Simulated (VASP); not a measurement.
# SiO2 (I4/mmm) in VASP: further runs

The runs below take SiO2 through single point, with PBE.

Program: VASP 6.6.1. These are calculated values, not measurements. Logs are shortened: lines on timing, memory, paths and dates and some standing lists are left out, and cuts for length are marked.

## 1. The cell of the first run

It takes space group I4/mmm (No. 139, tetragonal). Conventional cell: a = 2.411 Å, b = 2.411 Å, c = 11.049 Å, α = 90.00°, β = 90.00°, γ = 90.00°. Si (site symmetry 4/mmm) has 8 O at 2.02 Å and 4 Si at 2.41 Å within 2.7 Å. O (site symmetry 4mm) has 4 Si at 2.02 Å and 5 O at 2.18 to 2.41 Å within 2.7 Å.

## 2. Single point, PBE, collinear spin, ferromagnetic start

INCAR reads:

```
SYSTEM = SiO2
PREC = Accurate ; ENCUT = 520
EDIFF = 1E-6 ; ISMEAR = 0
SIGMA = 0.1 ; LREAL = .False.
LASPH = .True. ; NELM = 150
ALGO = Normal ; ISIF = 2
LWAVE = .False. ; LCHARG = .True.
ISPIN = 2 ; MAGMOM = 0 0.81 0.81
LORBIT = 11 ; GGA = PE
LELF = .True. ; LVHAR = .True.
NBANDS = 19
```

KPOINTS reads:

```
regular mesh
0
Gamma
  8 8 8
  0 0 0
```

POSCAR reads:

```
SiO2
1.0
   -1.2053001051      1.2053001051      5.5242565952
    1.2053001051     -1.2053001051      5.5242565952
    1.2053001051      1.2053001051     -5.5242565952
Si O
1 2
Direct
    0.0000000000      0.0000000000      0.0000000000
    0.5984326711      0.5984326711      0.0000000000
    0.4015673289      0.4015673289      0.0000000000
```

Potentials or basis: VASP PAW PBE potentials, release 64 (Si, O).

Launch:

```
> cat potpaw_PBE.64/Si/POTCAR potpaw_PBE.64/O/POTCAR > POTCAR
> mpirun -np 1 vasp_std > vasp.out
```

OUTCAR:

```text
SYSTEM = SiO2
   PREC = Accurate
   ENCUT = 520
   EDIFF = 1E-6
   ISMEAR = 0
   LREAL = .False.
   LASPH = .True.
   NELM = 150
   ISIF = 2
   ISPIN = 2
   LORBIT = 11
   GGA = PE

 ion  position               nearest neighbor table
   1  0.000  0.000  0.000-   2 2.02   2 2.02   2 2.02   3 2.02   2 2.02   3 2.02   3 2.02   3 2.02

   2  0.598  0.598  0.000-   1 2.02   1 2.02   1 2.02   1 2.02
   3  0.402  0.402  0.000-   1 2.02   1 2.02   1 2.02   1 2.02

  LATTYP: Found a body centered tetragonal cell.
 ALAT       =     2.4106002102
 C/A-ratio  =     4.5833038360

  Lattice vectors:

 A1 = (  -1.2053001051,   1.2053001051,   5.5242565952)
 A2 = (   1.2053001051,  -1.2053001051,   5.5242565952)
 A3 = (   1.2053001051,   1.2053001051,  -5.5242565952)

Analysis of symmetry for initial positions (statically):
=====================================================================
 Subroutine PRICEL returns:
 Original cell was already a primitive cell.

 Routine SETGRP: Setting up the symmetry group for a
 body centered tetragonal supercell.

 Subroutine GETGRP returns: Found 16 space group operations
 (whereof 16 operations were pure point group operations)
 out of a pool of 16 trial point group operations.

The static configuration has the point symmetry D_4h.

Analysis of symmetry for dynamics (positions and initial velocities):
=====================================================================
 Subroutine PRICEL returns:
 Original cell was already a primitive cell.

 Routine SETGRP: Setting up the symmetry group for a
 body centered tetragonal supercell.

 Subroutine GETGRP returns: Found 16 space group operations
 (whereof 16 operations were pure point group operations)
 out of a pool of 16 trial point group operations.

The dynamic configuration has the point symmetry D_4h.

Analysis of structural, dynamic, and magnetic symmetry:
=====================================================================
 Subroutine PRICEL returns:
 Original cell was already a primitive cell.

 Routine SETGRP: Setting up the symmetry group for a
 body centered tetragonal supercell.

 Subroutine GETGRP returns: Found 16 space group operations
 (whereof 16 operations were pure point group operations)
 out of a pool of 16 trial point group operations.

The overall configuration has the point symmetry D_4h.

 Subroutine INISYM returns: Found 16 space group operations
 (whereof 16 operations are pure point group operations),
 and found     1 'primitive' translations

----------------------------------------------------------------------------------------

                                     Primitive cell

  volume of cell :      32.1014

  direct lattice vectors                    reciprocal lattice vectors
    -1.205300105  1.205300105  5.524256595     0.000000000  0.414834445  0.090509916
     1.205300105 -1.205300105  5.524256595     0.414834445  0.000000000  0.090509916
     1.205300105  1.205300105 -5.524256595     0.414834445  0.414834445  0.000000000

  length of vectors
     5.781254848  5.781254848  5.781254848     0.424593525  0.424593525  0.586664498

  position of ions in fractional coordinates (direct lattice)
     0.000000000  0.000000000  0.000000000
     0.598432671  0.598432671  0.000000000
     0.401567329  0.401567329  0.000000000

  ion indices of the primitive-cell ions
   primitive index   ion index
                 1           1
                 2           2
                 3           3

----------------------------------------------------------------------------------------

 KPOINTS: regular mesh

Automatic generation of k-mesh.
 Grid dimensions read from file:
 generate k-points for:    8    8    8

 Generating k-lattice:

  Cartesian coordinates                     Fractional coordinates (reciprocal lattice)
     0.000000000  0.051854306  0.011313739     0.125000000  0.000000000 -0.000000000
     0.051854306  0.000000000  0.011313739     0.000000000  0.125000000 -0.000000000
     0.051854306  0.051854306  0.000000000     0.000000000  0.000000000  0.125000000

  Length of vectors
     0.053074191  0.053074191  0.073333062

  Shift w.r.t. Gamma in fractional coordinates (k-lattice)
     0.000000000  0.000000000  0.000000000

 Subroutine IBZKPT returns following result:
 ===========================================

 Found     59 irreducible k-points:

 Following reciprocal coordinates:
            Coordinates               Weight
  0.000000  0.000000  0.000000      1.000000
  0.125000  0.000000 -0.000000      8.000000
  0.250000  0.000000 -0.000000      8.000000
  0.375000  0.000000 -0.000000      8.000000
  0.500000  0.000000 -0.000000      4.000000
  0.125000  0.125000 -0.000000      8.000000
[... 16 lines left out ...]
  0.250000  0.125000  0.125000     16.000000
  0.375000  0.125000  0.125000      8.000000
 [... further k-points ...]
   k-points           NKPTS =     59   k-points in BZ     NKDIM =     59   number of bands    NBANDS=     19
   number of dos      NEDOS =    301   number of ions     NIONS =      3
   total plane-waves  NPLWV = 110592
   dimension x,y,z NGX =    48 NGY =   48 NGZ =   48
   dimension x,y,z NGXF=    96 NGYF=   96 NGZF=   96
   ions per type =               1   2
   NGX,Y,Z   is equivalent  to a cutoff of  13.80, 13.80, 13.80 a.u.
   NGXF,Y,Z  is equivalent  to a cutoff of  27.61, 27.61, 27.61 a.u.
 SYSTEM =  SiO2
   PREC   = accura    normal or accurate (medium, high low for compatibility)
   ISTART =      0    job   : 0-new  1-cont  2-samecut
   ICHARG =      2    charge: 1-file 2-atom 10-const
   ISPIN  =      2    spin polarized calculation?
   LNONCOLLINEAR =      F non collinear calculations
   LSORBIT =      F    spin-orbit coupling
   LASPH  =      T    aspherical Exc in radial PAW
   ENCUT  =  520.0 eV  38.22 Ry    6.18 a.u.  10.75 10.75 10.75*2*pi/ulx,y,z
   NELM   =    150;   NELMIN=  2; NELMDL= -5     # of ELM steps
   EDIFF  = 0.1E-05   stopping-criterion for ELM
   LREAL  =      F    real-space projection
[... 7 lines left out ...]
   TEBEG  =    0.0;   TEEND  =   0.0 temperature during run
   PSTRESS=    0.0 pullay stress
   NELECT =      16.0000    total number of electrons
   NUPDOWN=      -1.0000    fix difference up-down
   EMIN   =  10.00;   EMAX   =-10.00  energy-range for DOS
   EFERMI =   0.00;   METHOD = LEGACY
   ISMEAR =     0;   SIGMA  =   0.10  broadening in eV -4-tet -1-fermi 0-gaus
   EFERMI_NEDOS =   21; number of points for ismear=-14 and -15
   IALGO  =     38    algorithm
   IMIX   =      4    mixing-type and parameters
     AMIX     =   0.40;   BMIX     =  1.00
     AMIX_MAG =   1.60;   BMIX_MAG =  1.00
  volume/ion in A,a.u.               =      10.70        72.21
  Fermi-wavevector in a.u.,A,eV,Ry     =   1.297996  2.452857 22.923015  1.684794
  Thomas-Fermi vector in A             =   2.429353
   LORBIT       =     11    0 simple, 1 ext, 2 COOP (PROOUT), +10 PAW based schemes
   GGA     = PE    functional components
   LHFCALC =     F    Hartree Fock is set to
   AEXX    =    0.0000 exact exchange contribution
   IVDW    =     0    specifies the selected vdW correction
   LEPSILON=     F    determine dielectric tensor
   LRPA    =     F    only Hartree local field effects (RPA)
 spin polarized calculation
 Gauss-broadening in eV      SIGMA  =   0.10
  energy-cutoff  :      520.00
  volume of cell :       32.10
 maximum number of plane-waves:       884
 NGX is ok and might be reduce to    48
   NGX = 21   NGY = 21   NGZ = 21

 number of electron      15.9999999 magnetization       0.0007190

 number of electron      15.9999999 magnetization      -0.0002211

 Free energy of the ion-electron system (eV)
  ---------------------------------------------------
  ext. energy  EPLUGINS =         0.00000000
  ---------------------------------------------------
  free energy    TOTEN  =       -17.57735755 eV

  energy without entropy =      -17.57516469  energy(sigma->0) =      -17.57626112

 E-fermi :   4.3236     XC(G=0): -10.1415

 val. band max:        4.2258159256   @ k =   0.5000   0.3750  -0.0000
 cond. band min:       4.3518526192   @ k =   0.5000   0.5000  -0.0000
 fundamental gap:      0.1260366936
 Fermi energy:         4.3236099951

 spin component 1

 k-point     1 :       0.0000    0.0000    0.0000
  band No.  band energies     occupation
      1     -17.9827      1.00000
      2     -14.7734      1.00000
      3      -3.4414      1.00000
      4       1.8526      1.00000
      5       1.8526      1.00000
      6       2.8424      1.00000
[... 11 lines left out ...]
     18      28.5866      0.00000
     19      28.5867      0.00000
[... 485 lines left out ...]
 k-point    24 :       0.3750    0.1250    0.1250
  band No.  band energies     occupation
      1     -14.8336      1.00000
      2     -12.5464      1.00000
      3      -5.8646      1.00000
      4      -1.9701      1.00000
      5      -1.5738      1.00000
      6       0.2641      1.00000
[... 11 lines left out ...]
     18      24.3926      0.00000
     19      27.0285      0.00000

 [... further k-points ...]

 spin component 2

 k-point     1 :       0.0000    0.0000    0.0000
  band No.  band energies     occupation
      1     -17.9827      1.00000
      2     -14.7735      1.00000
      3      -3.4415      1.00000
      4       1.8525      1.00000
      5       1.8525      1.00000
      6       2.8422      1.00000
[... 11 lines left out ...]
     18      28.5865      0.00000
     19      28.5867      0.00000
[... 485 lines left out ...]
 k-point    24 :       0.3750    0.1250    0.1250
  band No.  band energies     occupation
      1     -14.8336      1.00000
      2     -12.5465      1.00000
      3      -5.8647      1.00000
      4      -1.9702      1.00000
      5      -1.5739      1.00000
      6       0.2640      1.00000
[... 11 lines left out ...]
     18      24.3925      0.00000
     19      27.0284      0.00000

 [... further k-points ...]
[... 5 lines left out ...]
  --------------------------------------------------------------------------------------
  -------------------------------------------------------------------------------------
  Total        0.1172625      0.1172625      0.0996872      0.0000000     -0.0000000     -0.0000000
  in kB        5.8525530      5.8525530      4.9753755      0.0000000     -0.0000000     -0.0000000
  external PRESSURE =       5.5601605 kB  Pullay stress =       0.0000000 kB

 VOLUME and BASIS-vectors are now :
 -----------------------------------------------------------------------------
  energy-cutoff  :      520.00
  volume of cell :       32.10
      direct lattice vectors                 reciprocal lattice vectors
    -1.205300105  1.205300105  5.524256595     0.000000000  0.414834445  0.090509916
     1.205300105 -1.205300105  5.524256595     0.414834445  0.000000000  0.090509916
     1.205300105  1.205300105 -5.524256595     0.414834445  0.414834445  0.000000000

 POSITION                                       TOTAL-FORCE (eV/Angst)
 -----------------------------------------------------------------------------------
      0.00000      0.00000      0.00000        -0.000000     -0.000000     -0.000000
      0.00000      0.00000      6.61179         0.000000      0.000000      0.050775
      0.00000      0.00000      4.43672        -0.000000     -0.000000     -0.050775
 -----------------------------------------------------------------------------------
    total drift:                                0.000000     -0.000000     -0.000000

  FREE ENERGIE OF THE ION-ELECTRON SYSTEM (eV)
  ---------------------------------------------------
  free  energy   TOTEN  =       -17.5773575547 eV

  energy  without entropy=      -17.5751646945  energy(sigma->0) =      -17.57626112

 total charge

# of ion       s       p       d       tot
------------------------------------------
    1        0.595   0.718   0.000   1.313
    2        1.600   3.414   0.000   5.014
    3        1.600   3.414   0.000   5.014
--------------------------------------------------
tot          3.794   7.546   0.000  11.340

 magnetization (x)

# of ion       s       p       d       tot
------------------------------------------
    1       -0.000  -0.000   0.000  -0.000
    2        0.000  -0.000   0.000  -0.000
    3        0.000  -0.000   0.000  -0.000
--------------------------------------------------
tot          0.000  -0.000   0.000  -0.000
```

Wall time 7.8 min (1 thread of Intel Xeon Platinum 8175M at 2.50GHz (Skylake/Cascade Lake), shared host); peak memory 0.4 GiB.

What came out:

| Quantity | Value |
| --- | --- |
| Free energy | -17.5774 eV |
| Pressure | 0.6 GPa |
| Largest force | 0.051 eV/Å |
| Band gap on the k mesh | 0.13 eV (least direct gap 0.48 eV) |
| Net moment | 0.00 μB per cell |
| Valence electrons inside the program's atomic spheres | Si 1.31; O 5.01 |

Forces on the atoms (eV/Å):
```
Si   0.000  0.000  0.000
O    0.000  0.000  0.051
O    0.000  0.000 -0.051
```

Stress tensor (GPa, compression positive):
```
0.59 0.00 0.00
0.00 0.59 0.00
0.00 0.00 0.50
```

Levels at points of the mesh, in eV from the valence-band top:
Spin up:
| k point | band 4 | band 5 | band 6 | band 7 | band 8 | band 9 | band 10 | band 11 | band 12 | band 13 |
| --- | --- | --- | --- | --- | --- | --- | --- | --- | --- | --- |
| (0.00, 0.00, 0.00) | -2.37 | -2.37 | -1.38 | -1.04 | -1.04 | 1.53 | 6.35 | 7.13 | 9.84 | 12.91 |
| (0.50, 0.00, 0.00) | -7.06 | -5.31 | -1.39 | -0.69 | -0.23 | 3.89 | 5.97 | 11.43 | 11.62 | 12.77 |
| (0.50, 0.50, 0.00) | -8.35 | -5.04 | -5.01 | -3.51 | -0.35 | 0.13 | 4.79 | 6.03 | 6.16 | 16.72 |
| (0.50, 0.50, 0.50) | -2.38 | -2.38 | -2.05 | -1.03 | -1.03 | 1.91 | 6.01 | 7.13 | 10.70 | 12.72 |
Spin down:
| k point | band 6 | band 7 | band 8 | band 9 | band 10 | band 11 |
| --- | --- | --- | --- | --- | --- | --- |
| (0.00, 0.00, 0.00) | -1.38 | -1.04 | -1.04 | 1.53 | 6.35 | 7.13 |
| (0.50, 0.00, 0.00) | -1.39 | -0.69 | -0.23 | 3.89 | 5.97 | 11.43 |
| (0.50, 0.50, 0.00) | -5.01 | -3.51 | -0.35 | 0.13 | 4.79 | 6.03 |
| (0.50, 0.50, 0.50) | -2.05 | -1.03 | -1.03 | 1.91 | 6.01 | 7.13 |

Caveat: semilocal functionals underestimate gaps, and a narrow one can read as zero. A k mesh can miss the band edges.

## 3. Single point, PBE

This run uses another cell than the first one, of 11.03 Å³/atom.

INCAR reads:

```
PREC = Accurate ; ENCUT = 520
EDIFF = 1E-6 ; ISMEAR = 0
SIGMA = 0.01 ; LREAL = F
LASPH = T ; NELM = 60
ALGO = Normal ; ISIF = 2
LWAVE = F ; LCHARG = T
GGA = PE ; LELF = T
LVHAR = T ; NBANDS = 15
```

KPOINTS reads:

```
Automatic mesh
0
Gamma
  20 20 20
```

POSCAR reads:

```
SiO2
1.0
   -1.2051639381      1.2051639381      5.6954042617
    1.2051639381     -1.2051639381      5.6954042617
    1.2051639381      1.2051639381     -5.6954042617
Si O
1 2
Direct
    0.0000000000      0.0000000000      0.0000000000
    0.5954837490      0.5954837490      0.0000000000
    0.4045162510      0.4045162510      0.0000000000
```

Potentials or basis: VASP PAW PBE potentials, release 64 (Si, O).

Launch:

```
> cat potpaw_PBE.64/Si/POTCAR potpaw_PBE.64/O/POTCAR > POTCAR
> mpirun -np 1 vasp_std > vasp.out
```

Wall time 25 min (1 thread of Intel Xeon Platinum 8175M at 2.50GHz (Skylake/Cascade Lake), shared host); peak memory 0.51 GiB.

It converged, with:

* Free energy: -17.5728 eV
* Pressure: 0.7 GPa
* Largest force: 0.023 eV/Å
* Band gap on the k mesh: zero (filled and empty bands touch)

Forces on the atoms (eV/Å):
```
Si   0.000  0.000  0.000
O    0.000  0.000  0.023
O    0.000  0.000 -0.023
```

Stress tensor (GPa, compression positive):
```
1.08 0.00 0.00
0.00 1.08 0.00
0.00 0.00 0.04
```

Levels at points of the mesh, in eV from the Fermi level:
| k point | band 4 | band 5 | band 6 | band 7 | band 8 | band 9 | band 10 | band 11 | band 12 | band 13 |
| --- | --- | --- | --- | --- | --- | --- | --- | --- | --- | --- |
| (0.00, 0.00, 0.00) | -2.44 | -2.44 | -1.53 | -1.11 | -1.11 | 1.49 | 6.27 | 7.07 | 9.33 | 12.82 |
| (0.50, 0.00, 0.00) | -7.13 | -5.38 | -1.46 | -0.76 | -0.30 | 3.82 | 5.91 | 11.37 | 11.53 | 12.72 |
| (0.50, 0.50, 0.00) | -8.42 | -5.11 | -5.09 | -3.59 | -0.41 | 0.05 | 4.73 | 5.98 | 6.08 | 16.67 |
| (0.50, 0.50, 0.50) | -2.45 | -2.45 | -2.06 | -1.10 | -1.10 | 1.81 | 5.94 | 7.07 | 10.15 | 12.67 |

Caveat: semilocal functionals underestimate gaps, and a narrow one can read as zero.
